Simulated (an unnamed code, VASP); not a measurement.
**Two plane-wave programs on B2Te**

```
B Te
1.0
     4.69624    0.00000    0.00000
     0.00000    4.69624    0.00000
     0.00000    0.00000    4.69624
B Te
4 2
Cartesian
  1.1741 1.1741 1.1741
  1.1741 3.5222 3.5222
  3.5222 3.5222 1.1741
  3.5222 1.1741 3.5222
  0.0000 0.0000 0.0000
  2.3481 2.3481 2.3481
```

Alike in both runs: task relaxation of cell and atoms; functional PBE; k mesh 4 × 4 × 4; occupations gaussian, width 0.1 eV; no spin polarisation.

```csv
,VASP,unnamed code
version,VASP 6.6.1,unnamed code
potentials or method,"VASP PAW PBE potentials, release 64 (B, Te)","scalar-relativistic, plane waves, PAW"
plane-wave cutoff (eV),500,420
valence electrons in the cell,24,44
```

```csv
,VASP,unnamed code,unnamed code less VASP
"gap on the k mesh at the Fermi level, each at its own relaxed structure (eV)",none,none,-
relaxed volume (Å³/atom),19.83,19.71,-0.115
relaxed length of the cell vector where the two differ most in proportion (Å),4.918,4.909,-0.0095
```

A gap of «none» marks a metal or a gap that the smearing closes. VASP's potentials hold 24 valence electrons a cell and the unnamed code's 44, so a difference there can come from the potentials and not from the codes.

Neither program's run includes spin-orbit coupling.

Time and hardware:

|  | VASP | unnamed code |
| --- | --- | --- |
| wall time | not given | 13 s |
| run on | 1 core | 1 thread |
| processor | Intel Xeon 8259CL | Intel Xeon Platinum 8259CL (Skylake/Cascade Lake) |
| launch command | `mpirun -np 1 vasp_std > vasp.out` | `dft run input.yaml --threads 1 --pin off --max-ram 2560MiB --backend cpu --events-out ev --progress --plain --runs-dir out` |

Each run was timed once on a host shared with other jobs, which can slow it. The unnamed code's time covers its whole relaxation, of 5 steps. The unnamed code was a development build.
